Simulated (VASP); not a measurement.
Input of a VASP 6.6.1 run:

Contents of INCAR:

```
PREC = Accurate
ENCUT = 500
EDIFF = 1E-6
ISMEAR = 0
SIGMA = 0.1
LREAL = F
LASPH = T
NELM = 120
ALGO = Normal
ISIF = 2
LWAVE = F
LCHARG = F
GGA = PE
NBANDS = 11
GGA_COMPAT = F
```

KPOINTS

```
regular mesh
0
Gamma
  18 18 18
```

The input POSCAR:

```
Pd
1.0
    0.0000000000      1.9708742718      1.9708742718
    1.9708742718      0.0000000000      1.9708742718
    1.9708742718      1.9708742718      0.0000000000
Pd
1
Direct
    0.0000000000      0.0000000000      0.0000000000
```

Potentials or basis: VASP PAW PBE potentials, release 64 (Pd).

Command:

```sh
$ cat potpaw_PBE.64/Pd/POTCAR > POTCAR
$ mpirun -np 1 vasp_std > vasp.out
```

Problem. Estimate the band gap on the k mesh.

Solution. Zero (bands 5 and 6 overlap by 1.49 eV).

Problem. Predict the pressure.

Solution. -0.2 GPa.

Timing: the PBE single point behind this took 15 s of wall time on one MPI rank of Intel Xeon (Emerald Rapids). The host was shared with other jobs.
